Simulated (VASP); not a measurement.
# Ir (Fm-3m) in VASP: further runs

Ir is run at these levels: r2SCAN; tasks: electric field gradients.

Program: VASP 6.6.1. These are calculated values, not measurements. Logs are shortened: lines on timing, memory, paths and dates and some standing lists are left out, and cuts for length are marked.

**1. The cell of the first run**

The structure is cubic, space group Fm-3m (No. 225). Conventional cell: a = 3.844 Å, b = 3.844 Å, c = 3.844 Å, α = 90.00°, β = 90.00°, γ = 90.00°. Within 3.6 Å of Ir (site symmetry m-3m) lie 12 Ir at 2.72 Å.

**2. Electric field gradients, r2SCAN**

The input, POSCAR:

```
Ir
1.0
    0.0000000000      1.9220482170      1.9220482170
    1.9220482170      0.0000000000      1.9220482170
    1.9220482170      1.9220482170      0.0000000000
Ir
1
Direct
    0.0000000000      0.0000000000      0.0000000000
```

The input, INCAR.step1:

```
SYSTEM = Ir
PREC     = Accurate       ! precision mode
ENCUT    = 440            ! plane-wave cutoff, eV
ISMEAR   = 0              ! smearing method
SIGMA    = 0.05           ! smearing width, eV
LREAL    = .FALSE.        ! projectors in reciprocal space
LASPH    = .TRUE.         ! aspherical terms in the spheres
NELM     = 120            ! most SCF steps
NBANDS   = 10             ! bands
GGA      = PE             ! functional
ALGO     = Normal         ! electronic algorithm
EDIFF    = 1E-5           ! SCF threshold, eV
LWAVE    = .TRUE.         ! write WAVECAR
LCHARG   = .FALSE.        ! write CHGCAR
GGA_COMPAT= .FALSE.
```

The input, INCAR.step2:

```
SYSTEM = Ir
PREC     = Accurate       ! precision mode
ENCUT    = 440            ! plane-wave cutoff, eV
EDIFF    = 1E-8           ! SCF threshold, eV
ISMEAR   = 0              ! smearing method
SIGMA    = 0.05           ! smearing width, eV
LREAL    = .FALSE.        ! projectors in reciprocal space
LASPH    = .TRUE.         ! aspherical terms in the spheres
NELM     = 120            ! most SCF steps
ALGO     = Normal         ! electronic algorithm
ISIF     = 2              ! what is computed and relaxed
LWAVE    = .FALSE.        ! write WAVECAR
LCHARG   = .FALSE.        ! write CHGCAR
METAGGA  = R2SCAN         ! meta-GGA
LMIXTAU  = .TRUE.       
LEFG     = .TRUE.       
NBANDS   = 10             ! bands
ISTART   = 1            
GGA_COMPAT= .FALSE.
```

The input, KPOINTS:

```
regular mesh
0
G
  20 20 20
  0 0 0
```

Potentials or basis: VASP PAW PBE potentials, release 64 (Ir).

Run with:

```
> cat potpaw_PBE.64/Ir/POTCAR > POTCAR
> cp INCAR.step1 INCAR
> mpirun -np 1 vasp_std > vasp.out
> cp INCAR.step2 INCAR
> mpirun -np 1 vasp_std > vasp.out
```

OUTCAR:

```text
SYSTEM = Ir
   PREC = Accurate
   ENCUT = 440
   EDIFF = 1E-8
   ISMEAR = 0
   LREAL = .FALSE.
   LASPH = .TRUE.
   NELM = 120
   ISIF = 2
   METAGGA = R2SCAN
   ISTART = 1

 ion  position               nearest neighbor table
   1  0.000  0.000  0.000-

  LATTYP: Found a face centered cubic cell.
 ALAT       =     3.8440964340

  Lattice vectors:

 A1 = (   0.0000000000,   1.9220482170,   1.9220482170)
 A2 = (   1.9220482170,   0.0000000000,   1.9220482170)
 A3 = (   1.9220482170,   1.9220482170,   0.0000000000)

Analysis of symmetry for initial positions (statically):
=====================================================================
 Subroutine PRICEL returns:
 Original cell was already a primitive cell.

 Routine SETGRP: Setting up the symmetry group for a
 face centered cubic supercell.

 Subroutine GETGRP returns: Found 48 space group operations
 (whereof 48 operations were pure point group operations)
 out of a pool of 48 trial point group operations.

The static configuration has the point symmetry O_h .

Analysis of symmetry for dynamics (positions and initial velocities):
=====================================================================
 Subroutine PRICEL returns:
 Original cell was already a primitive cell.

 Routine SETGRP: Setting up the symmetry group for a
 face centered cubic supercell.

 Subroutine GETGRP returns: Found 48 space group operations
 (whereof 48 operations were pure point group operations)
 out of a pool of 48 trial point group operations.

The dynamic configuration has the point symmetry O_h .

 Subroutine INISYM returns: Found 48 space group operations
 (whereof 48 operations are pure point group operations),
 and found     1 'primitive' translations

----------------------------------------------------------------------------------------

                                     Primitive cell

  volume of cell :      14.2011

  direct lattice vectors                    reciprocal lattice vectors
     0.000000000  1.922048217  1.922048217    -0.260139155  0.260139155  0.260139155
     1.922048217  0.000000000  1.922048217     0.260139155 -0.260139155  0.260139155
     1.922048217  1.922048217  0.000000000     0.260139155  0.260139155 -0.260139155

  length of vectors
     2.718186656  2.718186656  2.718186656     0.450574234  0.450574234  0.450574234

  position of ions in fractional coordinates (direct lattice)
     0.000000000  0.000000000  0.000000000

  ion indices of the primitive-cell ions
   primitive index   ion index
                 1           1

----------------------------------------------------------------------------------------

 KPOINTS: regular mesh

Automatic generation of k-mesh.
 Grid dimensions read from file:
 generate k-points for:   20   20   20

 Generating k-lattice:

  Cartesian coordinates                     Fractional coordinates (reciprocal lattice)
    -0.013006958  0.013006958  0.013006958     0.050000000  0.000000000  0.000000000
     0.013006958 -0.013006958  0.013006958     0.000000000  0.050000000  0.000000000
     0.013006958  0.013006958 -0.013006958     0.000000000  0.000000000  0.050000000

  Length of vectors
     0.022528712  0.022528712  0.022528712

  Shift w.r.t. Gamma in fractional coordinates (k-lattice)
     0.000000000  0.000000000  0.000000000

 Subroutine IBZKPT returns following result:
 ===========================================

 Found    256 irreducible k-points:

 Following reciprocal coordinates:
            Coordinates               Weight
  0.000000  0.000000  0.000000      1.000000
  0.050000  0.000000  0.000000      8.000000
  0.100000  0.000000  0.000000      8.000000
  0.150000  0.000000  0.000000      8.000000
  0.200000  0.000000  0.000000      8.000000
  0.250000  0.000000  0.000000      8.000000
[... 16 lines left out ...]
 -0.400000  0.050000  0.000000     24.000000
 -0.350000  0.050000  0.000000     24.000000
 [... further k-points ...]
   k-points           NKPTS =    256   k-points in BZ     NKDIM =    256   number of bands    NBANDS=     10
   number of dos      NEDOS =    301   number of ions     NIONS =      1
   total plane-waves  NPLWV =   8000
   dimension x,y,z NGX =    20 NGY =   20 NGZ =   20
   dimension x,y,z NGXF=    40 NGYF=   40 NGZF=   40
   ions per type =               1
   NGX,Y,Z   is equivalent  to a cutoff of  12.23, 12.23, 12.23 a.u.
   NGXF,Y,Z  is equivalent  to a cutoff of  24.46, 24.46, 24.46 a.u.
 SYSTEM =  Ir
   PREC   = accura    normal or accurate (medium, high low for compatibility)
   ISTART =      1    job   : 0-new  1-cont  2-samecut
   ICHARG =      0    charge: 1-file 2-atom 10-const
   ISPIN  =      1    spin polarized calculation?
   LNONCOLLINEAR =      F non collinear calculations
   LSORBIT =      F    spin-orbit coupling
   LASPH  =      T    aspherical Exc in radial PAW
   ENCUT  =  440.0 eV  32.34 Ry    5.69 a.u.   4.65  4.65  4.65*2*pi/ulx,y,z
   NELM   =    120;   NELMIN=  2; NELMDL=  0     # of ELM steps
   EDIFF  = 0.1E-07   stopping-criterion for ELM
   LREAL  =      F    real-space projection
   EDIFFG = 0.1E-06   stopping-criterion for IOM
   NSW    =      0    number of steps for IOM
   IBRION =     -1    ionic relax: 0-MD 1-quasi-New 2-CG
   NFREE  =      0    steps in history (QN), initial steepest desc. (CG)
   ISIF   =      2    stress and relaxation
   ISYM   =      2    0-nonsym 1-usesym 2-fastsym
   POTIM  = 0.5000    time-step for ionic-motion
   TEBEG  =    0.0;   TEEND  =   0.0 temperature during run
   PSTRESS=    0.0 pullay stress
   NELECT =       9.0000    total number of electrons
   NUPDOWN=      -1.0000    fix difference up-down
   EMIN   =  10.00;   EMAX   =-10.00  energy-range for DOS
   EFERMI =   0.00;   METHOD = LEGACY
   ISMEAR =     0;   SIGMA  =   0.05  broadening in eV -4-tet -1-fermi 0-gaus
   EFERMI_NEDOS =   21; number of points for ismear=-14 and -15
   IALGO  =     38    algorithm
   IMIX   =      4    mixing-type and parameters
     AMIX     =   0.40;   BMIX     =  1.00
     AMIX_MAG =   1.60;   BMIX_MAG =  1.00
  volume/ion in A,a.u.               =      14.20        95.83
  Fermi-wavevector in a.u.,A,eV,Ry     =   1.406203  2.657339 26.904258  1.977407
  Thomas-Fermi vector in A             =   2.528587
   LORBIT       =      0    0 simple, 1 ext, 2 COOP (PROOUT), +10 PAW based schemes
   METAGGA = R2SCAN    functional components
   LHFCALC =     F    Hartree Fock is set to
   AEXX    =    0.0000 exact exchange contribution
   IVDW    =     0    specifies the selected vdW correction
   LEPSILON=     F    determine dielectric tensor
   LRPA    =     F    only Hartree local field effects (RPA)
 non-spin polarized calculation
 Gauss-broadening in eV      SIGMA  =   0.05
  energy-cutoff  :      440.00
  volume of cell :       14.20
 maximum number of plane-waves:       307
   NGX =  9   NGY =  9   NGZ =  9

 number of electron       9.0000000 magnetization

 Free energy of the ion-electron system (eV)
  ---------------------------------------------------
  ext. energy  EPLUGINS =         0.00000000
  ---------------------------------------------------
  free energy    TOTEN  =       -52.37098522 eV

  energy without entropy =      -52.37040394  energy(sigma->0) =      -52.37069458

 E-fermi :  10.0412     XC(G=0): -15.3031

 val. band max:       10.0382401282   @ k =   0.4000   0.3500   0.0000
 cond. band min:      10.0485512872   @ k =   0.5000   0.4000   0.1000
 fundamental gap:      0.0103111589
 Fermi energy:        10.0412458952

 k-point     1 :       0.0000    0.0000    0.0000
  band No.  band energies     occupation
      1      -1.3762      2.00000
      2       6.1310      2.00000
      3       6.1310      2.00000
      4       6.1310      2.00000
      5       8.8258      2.00000
      6       8.8258      2.00000
      7      25.2230      0.00000
      8      31.0636      0.00000
      9      31.0636      0.00000
     10      31.0636      0.00000

 k-point     2 :       0.0500    0.0000    0.0000
  band No.  band energies     occupation
      1      -1.2600      2.00000
      2       6.0680      2.00000
      3       6.1819      2.00000
      4       6.1819      2.00000
      5       8.7932      2.00000
      6       8.7932      2.00000
      7      25.4222      0.00000
      8      30.4466      0.00000
      9      31.2510      0.00000
     10      31.2510      0.00000

 k-point     3 :       0.1000    0.0000    0.0000
  band No.  band energies     occupation
      1      -0.9211      2.00000
      2       5.9010      2.00000
      3       6.3184      2.00000
      4       6.3184      2.00000
      5       8.7171      2.00000
      6       8.7171      2.00000
      7      25.9788      0.00000
      8      29.1450      0.00000
      9      31.7985      0.00000
     10      31.7985      0.00000

 k-point     4 :       0.1500    0.0000    0.0000
  band No.  band energies     occupation
      1      -0.3916      2.00000
      2       5.6932      2.00000
      3       6.4868      2.00000
      4       6.4868      2.00000
      5       8.6663      2.00000
      6       8.6663      2.00000
      7      26.7440      0.00000
      8      27.7062      0.00000
      9      32.6629      0.00000
     10      32.6629      0.00000
[... 222 lines left out ...]
 k-point    22 :      -0.4500    0.0500    0.0000
  band No.  band energies     occupation
      1       1.8366      2.00000
      2       5.9122      2.00000
      3       6.0670      2.00000
      4       8.7642      2.00000
      5      10.8730      0.00000
      6      11.5803      0.00000
      7      17.9599      0.00000
      8      25.1047      0.00000
      9      30.5634      0.00000
     10      31.1441      0.00000

 k-point    23 :      -0.4000    0.0500    0.0000
  band No.  band energies     occupation
      1       1.8439      2.00000
      2       6.0075      2.00000
      3       6.1361      2.00000
      4       8.0198      2.00000
      5      10.4775      0.00000
      6      11.2407      0.00000
      7      19.1753      0.00000
      8      25.4298      0.00000
      9      30.9120      0.00000
     10      32.0588      0.00000

 k-point    24 :      -0.3500    0.0500    0.0000
  band No.  band energies     occupation
      1       1.8066      2.00000
      2       6.1570      2.00000
      3       6.2670      2.00000
      4       7.0083      2.00000
      5       9.9353      1.99726
      6      10.7429      0.00000
      7      20.8632      0.00000
      8      26.0373      0.00000
      9      31.6921      0.00000
     10      33.4368      0.00000

 [... further k-points ...]
[... 5 lines left out ...]
  --------------------------------------------------------------------------------------
  -------------------------------------------------------------------------------------
  Total        0.2112879      0.2112879      0.2112879      0.0000000      0.0000000      0.0000000
  in kB       23.8375922     23.8375922     23.8375922      0.0000000      0.0000000      0.0000000
  external PRESSURE =      23.8375922 kB  Pullay stress =       0.0000000 kB

 VOLUME and BASIS-vectors are now :
 -----------------------------------------------------------------------------
  energy-cutoff  :      440.00
  volume of cell :       14.20
      direct lattice vectors                 reciprocal lattice vectors
     0.000000000  1.922048217  1.922048217    -0.260139155  0.260139155  0.260139155
     1.922048217  0.000000000  1.922048217     0.260139155 -0.260139155  0.260139155
     1.922048217  1.922048217  0.000000000     0.260139155  0.260139155 -0.260139155

 POSITION                                       TOTAL-FORCE (eV/Angst)
 -----------------------------------------------------------------------------------
      0.00000      0.00000      0.00000         0.000000     -0.000000      0.000000
 -----------------------------------------------------------------------------------
    total drift:                                0.000000      0.000000      0.000000

  FREE ENERGIE OF THE ION-ELECTRON SYSTEM (eV)
  ---------------------------------------------------
  free  energy   TOTEN  =       -52.3709852222 eV

  energy  without entropy=      -52.3704039445  energy(sigma->0) =      -52.37069458

 Electric field gradients (V/A^2)
---------------------------------------------------------------------
 ion       V_xx      V_yy      V_zz      V_xy      V_xz      V_yz
---------------------------------------------------------------------
   1      -0.000    -0.000     0.000     0.000     0.000     0.000
---------------------------------------------------------------------

 Electric field gradients after diagonalization (V/A^2)
 (convention: |V_zz| > |V_xx| > |V_yy|)
----------------------------------------------------------------------
 ion       V_xx      V_yy      V_zz     asymmetry (V_yy - V_xx)/ V_zz
----------------------------------------------------------------------
   1      -0.000    -0.000     0.000       0.000
----------------------------------------------------------------------

           NMR quadrupolar parameters

 Cq : quadrupolar parameter    Cq=e*Q*V_zz/h
 eta: asymmetry parameters     (V_yy - V_xx)/ V_zz
 Q  : nuclear electric quadrupole moment in mb (millibarn)
----------------------------------------------------------------------
 ion       Cq(MHz)       eta       Q (mb)
----------------------------------------------------------------------
   1       0.000       0.000       1.000
----------------------------------------------------------------------
```

It took 2.9 min on 1 thread of Intel Xeon 8481C, shared host; peak memory 0.15 GiB.

What came out:

| Quantity | Value |
| --- | --- |
| Free energy | -52.3710 eV |
| Pressure | 2.4 GPa |
| Band gap on the k mesh | zero (an odd number of electrons rules out a gap without spin polarisation) |
| Largest electric field gradient by atom | under 0.05 V/Å² on every atom |

Caveat: the PAW data sets were made with another functional, which shifts forces and pressure a little; spin-orbit coupling is left out, which moves the levels of the heavy elements.

[end of part 1 of 2]
